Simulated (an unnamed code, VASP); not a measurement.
# Re: VASP beside the unnamed code

INCAR

```
ALGO = Normal ; EDIFF = 1E-8
ENCUT = 520 ; GGA = PE
ISIF = 2 ; ISMEAR = -1
LASPH = True ; LCHARG = False
LEFG = True ; LREAL = False
LWAVE = False ; NBANDS = 14
NELM = 60 ; PREC = Accurate
SIGMA = 0.08
```

Contents of KPOINTS:

```
k-points
0
Gamma
  14 14 8
```

File POSCAR:

```
Re
1.0
    2.7977061402      0.0000000000      0.0000000000
   -1.3988530700      2.4228845897      0.0000000000
    0.0000000000      0.0000000000      4.5229545082
Re
2
Direct
    0.3333333333      0.6666666667      0.2500000000
    0.6666666667      0.3333333333      0.7500000000
```

Input for the unnamed code:

```yaml
crystal:
  lattice:
    - [2.7977061402, 0.0, 0.0]
    - [-1.39885307, 2.4228845897, 0.0]
    - [0.0, 0.0, 4.5229545082]
  atoms:
    - { symbol: Re, position: [0.3333333333, 0.6666666667, 0.25] }
    - { symbol: Re, position: [0.6666666667, 0.3333333333, 0.75] }
kpoints:
  mp_grid: { grid: [14, 14, 8] }
scf:
  occupations: { method: fermi_dirac, width: 0.08 }
hamiltonian:
  xc: pbe
  pseudopotentials: { kind: paw }
output:
  forces: true
  stress: true
  eigenvalues: true
  efg: { contact_densities: true }
  write_density: true
  write_potential: true
  elf: true
  volumetric_format: npy
```

Change from the starting cell: volume scaled by 1.025, PAW files.

Alike in both runs: task electric field gradients; functional PBE; k mesh 14 × 14 × 8; occupations fermi-dirac, width 0.08 eV; no spin polarisation.

```csv
,VASP,unnamed code
version,VASP 6.6.1,unnamed code
potentials or method,"VASP PAW PBE potentials, release 64 (Re)","PAW with the unnamed code's default frozen-core files, scalar-relativistic"
plane-wave cutoff (eV),520,420
valence electrons in the cell,14,30
```

The unnamed code gave:

```
pressure (GPa)                                                : -8.5
traceless stress, the component that is largest in VASP (GPa) : -0.05
size of Vzz on the site where it differs most (V/Å²)          : 60.5
```

**Question.** What did VASP give for the same quantities?

**Answer.** Pressure (GPa): -9.2; traceless stress, the component that is largest in VASP (GPa): -0.18; size of Vzz on the site where it differs most (V/Å²): 67.1.

The functional is the same, so the differences come from potentials, cutoffs and numerics. VASP's potentials hold 14 valence electrons a cell and the unnamed code's 30, so a difference there can come from the potentials and not from the codes.

Spin-orbit coupling is off throughout.

Run times:

|  | VASP | unnamed code |
| --- | --- | --- |
| wall time | not given | 5.8 s |
| run on | 1 core | 1 thread |
| processor | Intel Xeon 6975P-C (Granite Rapids) | Arm Neoverse V1 |
| launch command | `mpirun -np 1 vasp_std > vasp.out` | `dft run input.yaml --threads 1 --pin off --max-ram 2048MiB --backend cpu --events-out ev --progress --plain --runs-dir out` |

Each time is that of a single run on a host shared with other jobs, which can slow it. A run may also have computed things that aren't shown. The unnamed code was a development build.
